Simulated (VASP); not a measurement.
Here is a VASP 6.6.1 calculation.

File INCAR:

```
SYSTEM = BP
PREC = Accurate ; ENCUT = 500
EDIFF = 1E-8 ; ISMEAR = 0
SIGMA = 0.01 ; LREAL = .False.
LASPH = .True. ; NELM = 120
ALGO = Normal ; ISIF = 2
LWAVE = .False. ; LCHARG = .True.
GGA = CA ; IBRION = 8
NSW = 1 ; LEPSILON = .True.
GGA_COMPAT = .False.
```

KPOINTS

```
Automatic mesh
0
Gamma
  12 12 12
  0 0 0
```

The input POSCAR:

```
BP
1.0
    0.0000000000      2.2452369710      2.2452369710
    2.2452369710      0.0000000000      2.2452369710
    2.2452369710      2.2452369710      0.0000000000
B P
1 1
Direct
    0.0000000000      0.0000000000      0.0000000000
    0.2500000000      0.2500000000      0.2500000000
```

Potentials or basis: VASP PAW LDA potentials, release 64 (B, P).

Run with:

```console
$ cat potpaw_LDA.64/B/POTCAR potpaw_LDA.64/P/POTCAR > POTCAR
$ mpirun -np 1 vasp_std > vasp.out
```

Predict the electronic dielectric tensor (diagonal).

9.22.

Estimate the Born charges (mean of the diagonal).

B -0.62; P +0.62 e.

What does it give for the highest phonon frequency at Γ, LO-TO splitting left out?

819 cm⁻¹.

Phonon frequencies in cm⁻¹ (negative: imaginary):
```csv
q point,frequencies
"(0.000, 0.000, 0.000)",0 0 0 819 819 819
```

The LDA phonon run behind this took 2.5 min of wall time on one MPI rank of Intel Xeon 8481C. The host was shared with other jobs.
